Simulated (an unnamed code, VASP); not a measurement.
Two plane-wave programs on Sb

```
Sb
1.0
     2.14560    1.23876    3.65874
    -2.14560    1.23876    3.65874
     0.00000   -2.47753    3.65874
Sb
2
Direct
  0.23594 0.23594 0.23594
  0.76406 0.76406 0.76406
```

Alike in both runs: task single point; functional LDA; k mesh 9 × 9 × 9; occupations fermi-dirac, width 0.3 eV; no spin polarisation.

|  | VASP | unnamed code |
| --- | --- | --- |
| version | VASP 6.6.1 | unnamed code |
| potentials or method | VASP PAW LDA potentials, release 64 (Sb), cutoff 520 eV | plane waves (420 eV) with PAW, scalar-relativistic |
| valence electrons in the cell | 10 | 30 |

The unnamed code gave:

```
pressure (GPa) : 0.2
```

Problem. What did VASP give for the same quantities?

Solution. Pressure (GPa): 0.4.

LDA's correlation is that of Perdew and Zunger in VASP and of Perdew and Wang (1992) in the unnamed code. VASP's potentials hold 10 valence electrons a cell and the unnamed code's 30, so a difference there can come from the potentials and not from the codes.

Spin-orbit coupling is off throughout.

How long it took:

|  | VASP | unnamed code |
| --- | --- | --- |
| wall time | not given | 4.1 s |
| run on | 1 core | 2 threads |
| processor | AMD EPYC 7R13 | Intel Xeon Platinum 8259CL (Skylake/Cascade Lake) |
| launch command | `mpirun -np 1 vasp_std > vasp.out` | `dft run input.yaml --threads 2 --pin off --max-ram 5120MiB --backend cpu --events-out ev --progress --plain --runs-dir out` |

Each time is that of a single run on a shared host, so it is rough. A time includes anything else that the run computed. The unnamed code was a development build. These times show the scale of the cost.
